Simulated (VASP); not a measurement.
Input of a VASP 6.6.1 run:

INCAR

```
SYSTEM = PrScO
  PREC = Accurate
  ENCUT = 600
  EDIFF = 1E-6
  ISMEAR = 0
  SIGMA = 0.1
  LREAL = .FALSE.
  LASPH = .TRUE.
  NELM = 200
  ALGO = Normal
  ISIF = 2
  LWAVE = .FALSE.
  LCHARG = .FALSE.
  GGA = PE
  NBANDS = 37
  GGA_COMPAT = .FALSE.
  LMAXMIX = 6
```

KPOINTS

```
Automatic mesh
0
G
  4 4 4
  0 0 0
```

POSCAR

```
PrScO
1.0
   -2.8748752895      3.7695015414      2.8298037696
    2.8748752895     -3.7695015414      2.8298037696
    2.8748752895      3.7695015414     -2.8298037696
Pr Sc O
2 2 2
Direct
    0.5000000000      0.0000000000      0.5000000000
    0.0000000000      0.0000000000      0.0000000000
    0.2528185195      0.5028185195      0.7500000000
    0.7471814805      0.4971814805      0.2500000000
    0.0000000000      0.0000000000      0.5000000000
    0.0000000000      0.5000000000      0.0000000000
```

Potentials or basis: VASP PAW PBE potentials, release 64 (Pr_3, Sc_sv, O), 4f in core.

Launch:

```console
$ cat potpaw_PBE.64/Pr_3/POTCAR potpaw_PBE.64/Sc_sv/POTCAR potpaw_PBE.64/O/POTCAR > POTCAR
$ mpirun -np 1 vasp_std > vasp.out
```

Problem. What does it give for the largest force?

Solution. 0.047 eV/Å.

Problem. Estimate the band gap on the k mesh.

Solution. Zero (bands 28 and 29 overlap by 0.29 eV).

Problem. Estimate the pressure.

Solution. 0.3 GPa.

Forces on the atoms (eV/Å):
```
Pr   0.000  0.000  0.000
Pr   0.000  0.000  0.000
Sc   0.000  0.000  0.047
Sc   0.000  0.000 -0.047
O    0.000  0.000  0.000
O    0.000  0.000  0.000
```

Caveat: spin-orbit coupling is left out, which moves the levels of the heavy elements; the 4f electrons are frozen in the core, so they carry no moment and show no levels; the run has no spin polarisation. With open d or f shells a metallic result of PBE can be an artefact of self-interaction; +U or a hybrid may open a gap.

The PBE single point behind this (6 atoms in its input) took 2.9 min (wall time) on one MPI rank of AMD EPYC 7R13 (Zen 3). The host was shared, so the time is rough.
